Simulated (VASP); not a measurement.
Input of a VASP 6.6.1 run:

Contents of INCAR:

```
PREC = Accurate ; ENCUT = 520
EDIFF = 1E-6 ; ISMEAR = -1
SIGMA = 0.03 ; LREAL = False
LASPH = True ; NELM = 80
ALGO = Normal ; ISIF = 2
LWAVE = False ; LCHARG = False
GGA = CA ; NBANDS = 26
```

File KPOINTS:

```
regular mesh
0
Gamma
  10 10 10
```

POSCAR

```
Sn2Ir
1.0
    0.0633800000      3.2006900000      3.2006900000
    3.2006900000      0.0633800000      3.2006900000
    3.2006900000      3.2006900000      0.0633800000
Sn Ir
2 1
Direct
    0.2500000000      0.2500000000      0.2500000000
    0.7500000000      0.7500000000      0.7500000000
    0.0000000000      0.0000000000      0.0000000000
```

Potentials or basis: VASP PAW LDA potentials, release 64 (Sn_d, Ir).

The run is started by

```bash
$ cat potpaw_LDA.64/Sn_d/POTCAR potpaw_LDA.64/Ir/POTCAR > POTCAR
$ mpirun -np 1 vasp_std > vasp.out
```

(1) Predict the pressure.

(2) Estimate the band gap on the k mesh.

## Answers

(1) -1.7 GPa.

(2) zero (an odd number of electrons rules out a gap without spin polarisation).

Caveat: the cell differs from its parent crystal (equal xy, yz and zx shear strains of +2 %); spin-orbit coupling is left out, which moves the levels of the heavy elements.

The LDA single point behind this (3 atoms in its input) took 3.4 min on one MPI rank of Intel Xeon 8481C. The host was shared, so the time is rough.
